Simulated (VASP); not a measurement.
# InSbH2 in VASP: further runs

InSbH2 is run at these levels: PBE+D3(BJ); tasks: single point.

All numbers are computed with VASP 6.6.1; they aren't measurements. Logs are shortened: lines on timing, memory, paths and dates and some standing lists are left out, and cuts for length are marked.

## Step 1: The cell of the first run

The cell holds a slab with vacuum, 4 atoms: a = 4.645 Å, b = 4.645 Å, c = 18.775 Å, α = 90.00°, β = 90.00°, γ = 120.00°.

## Step 2: Single point, PBE+D3(BJ)

Contents of INCAR:

```
SYSTEM = InSbH2
ALGO     = Normal         ! electronic algorithm
DIPOL    = 0.5 0.5 0.299
EDIFF    = 1E-6           ! SCF threshold, eV
ENCUT    = 400            ! plane-wave cutoff, eV
GGA      = PE             ! functional
GGA_COMPAT= .FALSE.      
IDIPOL   = 3            
ISIF     = 2              ! what is computed and relaxed
ISMEAR   = 0              ! smearing method
IVDW     = 12             ! dispersion correction
LASPH    = .TRUE.         ! aspherical terms in the spheres
LCHARG   = .TRUE.         ! write CHGCAR
LDIPOL   = .TRUE.       
LELF     = .TRUE.         ! ELF
LREAL    = .FALSE.        ! projectors in reciprocal space
LVACPOTAV= .TRUE.       
LVHAR    = .TRUE.       
LWAVE    = .FALSE.        ! write WAVECAR
NBANDS   = 18             ! bands
NELM     = 120            ! most SCF steps
NELMDL   = -8           
PREC     = Accurate       ! precision mode
SIGMA    = 0.05           ! smearing width, eV
```

Contents of KPOINTS:

```
k-points
0
G
  6 6 1
  0 0 0
```

Contents of POSCAR:

```
InSbH2
1.0
    4.6453219063      0.0000000000      0.0000000000
   -2.3226609532      4.0229667796      0.0000000000
    0.0000000000      0.0000000000     18.7745581424
In Sb H
1 1 2
Direct
    0.3333333333      0.6666666667      0.2543100139
    0.6666666667      0.3333333333      0.2130542817
    0.1467822213      0.5733914298      0.3635003333
   -0.1467822213      0.4266085702      0.3635003333
```

Potentials or basis: VASP PAW PBE potentials, release 64 (In_d, Sb, H).

The run is started by

```sh
cat potpaw_PBE.64/In_d/POTCAR potpaw_PBE.64/Sb/POTCAR potpaw_PBE.64/H/POTCAR > POTCAR
mpirun -np 1 vasp_std > vasp.out
```

OUTCAR:

```text
SYSTEM = InSbH2
   EDIFF = 1E-6
   ENCUT = 400
   GGA = PE
   ISIF = 2
   ISMEAR = 0
   IVDW = 12
   LASPH = .TRUE.
   LREAL = .FALSE.
   NELM = 120
   NELMDL = -8
   PREC = Accurate
 IVDW          = 12

 ion  position               nearest neighbor table
   1  0.333  0.667  0.254-   3 2.18   2 2.79   2 2.79   2 2.79
   2  0.667  0.333  0.213-   1 2.79   1 2.79   1 2.79
   3  0.147  0.573  0.364-   1 2.18
   4  0.853  0.427  0.364-

  LATTYP: Found a hexagonal cell.
 ALAT       =     4.6453219063
 C/A-ratio  =     4.0416054089

  Lattice vectors:

 A1 = (   4.6453219063,   0.0000000000,   0.0000000000)
 A2 = (  -2.3226609532,   4.0229667796,   0.0000000000)
 A3 = (   0.0000000000,   0.0000000000,  18.7745581424)

Analysis of symmetry for initial positions (statically):
=====================================================================
 Subroutine PRICEL returns:
 Original cell was already a primitive cell.

 Routine SETGRP: Setting up the symmetry group for a
 hexagonal supercell.

 Subroutine GETGRP returns: Found  2 space group operations
 (whereof  2 operations were pure point group operations)
 out of a pool of 24 trial point group operations.

The static configuration has the point symmetry C_1h.

Analysis of symmetry for dynamics (positions and initial velocities):
=====================================================================
 Subroutine PRICEL returns:
 Original cell was already a primitive cell.

 Routine SETGRP: Setting up the symmetry group for a
 hexagonal supercell.

 Subroutine GETGRP returns: Found  2 space group operations
 (whereof  2 operations were pure point group operations)
 out of a pool of 24 trial point group operations.

The dynamic configuration has the point symmetry C_1h.

 Subroutine INISYM returns: Found  2 space group operations
 (whereof  2 operations are pure point group operations),
 and found     1 'primitive' translations

----------------------------------------------------------------------------------------

                                     Primitive cell

  volume of cell :     350.8585

  direct lattice vectors                    reciprocal lattice vectors
     4.645321906  0.000000000  0.000000000     0.215270334  0.124286385  0.000000000
    -2.322660953  4.022966780  0.000000000     0.000000000  0.248572771  0.000000000
     0.000000000  0.000000000 18.774558142     0.000000000  0.000000000  0.053263570

  length of vectors
     4.645321906  4.645321906 18.774558142     0.248572771  0.248572771  0.053263570

  position of ions in fractional coordinates (direct lattice)
     0.333333333  0.666666667  0.254310014
     0.666666667  0.333333333  0.213054282
     0.146782221  0.573391430  0.363500333
     0.853217779  0.426608570  0.363500333

  ion indices of the primitive-cell ions
   primitive index   ion index
                 1           1
                 2           2
                 3           3
                 4           4

----------------------------------------------------------------------------------------

 KPOINTS: k-points

Automatic generation of k-mesh.
 Grid dimensions read from file:
 generate k-points for:    6    6    1

 Generating k-lattice:

  Cartesian coordinates                     Fractional coordinates (reciprocal lattice)
     0.035878389  0.020714398  0.000000000     0.166666667  0.000000000  0.000000000
     0.000000000  0.041428795  0.000000000     0.000000000  0.166666667  0.000000000
     0.000000000  0.000000000  0.053263570     0.000000000  0.000000000  1.000000000

  Length of vectors
     0.041428795  0.041428795  0.053263570

  Shift w.r.t. Gamma in fractional coordinates (k-lattice)
     0.000000000  0.000000000  0.000000000

 Subroutine IBZKPT returns following result:
 ===========================================

 Found     13 irreducible k-points:

 Following reciprocal coordinates:
            Coordinates               Weight
  0.000000  0.000000  0.000000      1.000000
  0.166667  0.000000  0.000000      2.000000
  0.000000  0.166667  0.000000      4.000000
  0.333333 -0.000000  0.000000      2.000000
  0.000000  0.333333  0.000000      4.000000
  0.500000  0.000000  0.000000      1.000000
  0.000000  0.500000  0.000000      2.000000
  0.166667  0.166667  0.000000      4.000000
 -0.166667  0.333333  0.000000      2.000000
  0.333333  0.166667  0.000000      4.000000
 -0.166667  0.500000  0.000000      4.000000
  0.500000  0.333333  0.000000      4.000000
  0.333333  0.333333  0.000000      2.000000
   k-points           NKPTS =     13   k-points in BZ     NKDIM =     13   number of bands    NBANDS=     18
   number of dos      NEDOS =    301   number of ions     NIONS =      4
   total plane-waves  NPLWV = 113400
   dimension x,y,z NGX =    30 NGY =   30 NGZ =  126
   dimension x,y,z NGXF=    60 NGYF=   60 NGZF=  252
   ions per type =               1   1   2
   NGX,Y,Z   is equivalent  to a cutoff of  10.74, 10.74, 11.16 a.u.
   NGXF,Y,Z  is equivalent  to a cutoff of  21.47, 21.47, 22.31 a.u.
 SYSTEM =  InSbH2
   PREC   = accura    normal or accurate (medium, high low for compatibility)
   ISTART =      0    job   : 0-new  1-cont  2-samecut
   ICHARG =      2    charge: 1-file 2-atom 10-const
   ISPIN  =      1    spin polarized calculation?
   LNONCOLLINEAR =      F non collinear calculations
   LSORBIT =      F    spin-orbit coupling
   LASPH  =      T    aspherical Exc in radial PAW
   ENCUT  =  400.0 eV  29.40 Ry    5.42 a.u.   7.58  7.58 30.62*2*pi/ulx,y,z
   NELM   =    120;   NELMIN=  2; NELMDL= -8     # of ELM steps
   EDIFF  = 0.1E-05   stopping-criterion for ELM
   LREAL  =      F    real-space projection
   EDIFFG = 0.1E-04   stopping-criterion for IOM
   NSW    =      0    number of steps for IOM
   IBRION =     -1    ionic relax: 0-MD 1-quasi-New 2-CG
   NFREE  =      0    steps in history (QN), initial steepest desc. (CG)
   ISIF   =      2    stress and relaxation
   ISYM   =      2    0-nonsym 1-usesym 2-fastsym
   POTIM  = 0.5000    time-step for ionic-motion
   TEBEG  =    0.0;   TEEND  =   0.0 temperature during run
   PSTRESS=    0.0 pullay stress
   NELECT =      20.0000    total number of electrons
   NUPDOWN=      -1.0000    fix difference up-down
   EMIN   =  10.00;   EMAX   =-10.00  energy-range for DOS
   EFERMI =   0.00;   METHOD = LEGACY
   ISMEAR =     0;   SIGMA  =   0.05  broadening in eV -4-tet -1-fermi 0-gaus
   EFERMI_NEDOS =   21; number of points for ismear=-14 and -15
   IALGO  =     38    algorithm
   IMIX   =      4    mixing-type and parameters
     AMIX     =   0.40;   BMIX     =  1.00
     AMIX_MAG =   1.60;   BMIX_MAG =  1.00
  volume/ion in A,a.u.               =      87.71       591.93
  Fermi-wavevector in a.u.,A,eV,Ry     =   0.630049  1.190620  5.400988  0.396961
  Thomas-Fermi vector in A             =   1.692548
   LORBIT       =      0    0 simple, 1 ext, 2 COOP (PROOUT), +10 PAW based schemes
   GGA     = PE    functional components
   LHFCALC =     F    Hartree Fock is set to
   AEXX    =    0.0000 exact exchange contribution
   IVDW    =    12    specifies the selected vdW correction
   LEPSILON=     F    determine dielectric tensor
   LRPA    =     F    only Hartree local field effects (RPA)
 non-spin polarized calculation
 Gauss-broadening in eV      SIGMA  =   0.05
  energy-cutoff  :      400.00
  volume of cell :      350.86
 maximum number of plane-waves:      6407
   NGX = 15   NGY = 15   NGZ = 61

 dipolmoment           0.000000      0.000000      0.000022 electrons x Angstroem

 number of electron      20.0000006 magnetization

 dipolmoment           0.000000      0.000000     -0.061158 electrons x Angstroem

 Free energy of the ion-electron system (eV)
  ---------------------------------------------------
  ext. energy  EPLUGINS =         0.00000000
  ---------------------------------------------------
  free energy    TOTEN  =       -11.23566446 eV

  energy without entropy =      -11.23566446  energy(sigma->0) =      -11.23566446

 E-fermi :  -2.6707     XC(G=0):  -2.6807

 val. band max:       -2.8804650446   @ k =   0.0000   0.0000   0.0000
 cond. band min:      -2.4574914960   @ k =   0.0000   0.0000   0.0000
 fundamental gap:      0.4229735486
 Fermi energy:        -2.6706809226

 k-point     1 :       0.0000    0.0000    0.0000
  band No.  band energies     occupation
      1     -17.1889      2.00000
      2     -17.1247      2.00000
      3     -17.0998      2.00000
      4     -17.0635      2.00000
      5     -17.0279      2.00000
      6     -12.3281      2.00000
[... 10 lines left out ...]
     17       2.3076      0.00000
     18       2.9089      0.00000

 k-point     2 :       0.1667    0.0000    0.0000
  band No.  band energies     occupation
      1     -17.1833      2.00000
      2     -17.1220      2.00000
      3     -17.1085      2.00000
      4     -17.0650      2.00000
      5     -17.0239      2.00000
      6     -12.1196      2.00000
[... 10 lines left out ...]
     17       2.6066      0.00000
     18       2.8716      0.00000

 k-point     3 :       0.0000    0.1667    0.0000
  band No.  band energies     occupation
      1     -17.1853      2.00000
      2     -17.1292      2.00000
      3     -17.1000      2.00000
      4     -17.0599      2.00000
      5     -17.0281      2.00000
      6     -12.1257      2.00000
[... 10 lines left out ...]
     17       2.5457      0.00000
     18       2.8551      0.00000

 k-point     4 :       0.3333   -0.0000    0.0000
  band No.  band energies     occupation
      1     -17.1707      2.00000
      2     -17.1274      2.00000
      3     -17.1176      2.00000
      4     -17.0676      2.00000
      5     -17.0147      2.00000
      6     -11.5693      2.00000
[... 144 lines left out ...]
      4     -17.0532      2.00000
      5     -17.0236      2.00000
      6     -11.2345      2.00000
[... 10 lines left out ...]
     17       3.6047      0.00000
     18       4.0414      0.00000

 k-point    12 :       0.5000    0.3333    0.0000
  band No.  band energies     occupation
      1     -17.1730      2.00000
      2     -17.1417      2.00000
      3     -17.1025      2.00000
      4     -17.0585      2.00000
      5     -17.0194      2.00000
      6     -11.2181      2.00000
[... 10 lines left out ...]
     17       3.6549      0.00000
     18       4.1049      0.00000

 k-point    13 :       0.3333    0.3333    0.0000
  band No.  band energies     occupation
      1     -17.1636      2.00000
      2     -17.1494      2.00000
      3     -17.1035      2.00000
      4     -17.0595      2.00000
      5     -17.0181      2.00000
      6     -10.9742      2.00000
[... 10 lines left out ...]
     17       4.1908      0.00000
     18       4.2306      0.00000

------------------------ aborting loop because EDIFF is reached ----------------------------------------

 Edisp (eV)   -0.40388

 E8    (eV) :    -0.1840

  FORCE on cell =-STRESS in cart. coord.  units (eV):
  Direction    XX          YY          ZZ          XY          YZ          ZX
  --------------------------------------------------------------------------------------
  -------------------------------------------------------------------------------------
  Total      -3.05136    -1.15761     1.09166    -1.64004     0.46692     0.80872
  in kB     -13.93389    -5.28615     4.98503    -7.48917     2.13215     3.69300
  external pressure =       -4.75 kB  Pullay stress =        0.00 kB

 VOLUME and BASIS-vectors are now :
 -----------------------------------------------------------------------------
  energy-cutoff  :      400.00
  volume of cell :      350.86
      direct lattice vectors                 reciprocal lattice vectors
     4.645321906  0.000000000  0.000000000     0.215270334  0.124286385  0.000000000
    -2.322660953  4.022966780  0.000000000     0.000000000  0.248572771  0.000000000
     0.000000000  0.000000000 18.774558142     0.000000000  0.000000000  0.053263570

 POSITION                                       TOTAL-FORCE (eV/Angst)
 -----------------------------------------------------------------------------------
     -0.00000      2.68198      4.77456         0.225095      0.129959     -0.110227
      2.32266      1.34099      4.00000        -0.449967     -0.259788     -0.344092
     -0.64994      2.30673      6.82456        -3.001878     -1.733135      0.598685
      2.97260      1.71623      6.82456         3.226750      1.862965     -0.144366
 -----------------------------------------------------------------------------------
    total drift:                               -0.000211     -0.000144     -0.000364

  FREE ENERGIE OF THE ION-ELECTRON SYSTEM (eV)
  ---------------------------------------------------
  free  energy   TOTEN  =       -11.6395484509 eV

  energy  without entropy=      -11.6395484508  energy(sigma->0) =      -11.63954845

 vacuum level on the upper side and lower side of the slab         1.722         2.314
```

Run time: 2.8 min. Hardware: 1 thread of Intel Xeon 8259CL, shared host; peak memory 0.35 GiB.

What came out:

```
Free energy                : -11.6395 eV
Largest force              : 3.729 eV/Å
Band gap on the k mesh     : 0.42 eV
Dispersion energy per atom : -0.101 eV
```

Forces in eV/Å, atoms in the order of the input:
```
In   0.225  0.130 -0.110
Sb  -0.450 -0.260 -0.344
H   -3.002 -1.733  0.599
H    3.227  1.863 -0.144
```

Caveat: spin-orbit coupling is left out, which moves the levels of the heavy elements.

(Continued in part 2 of 2.)
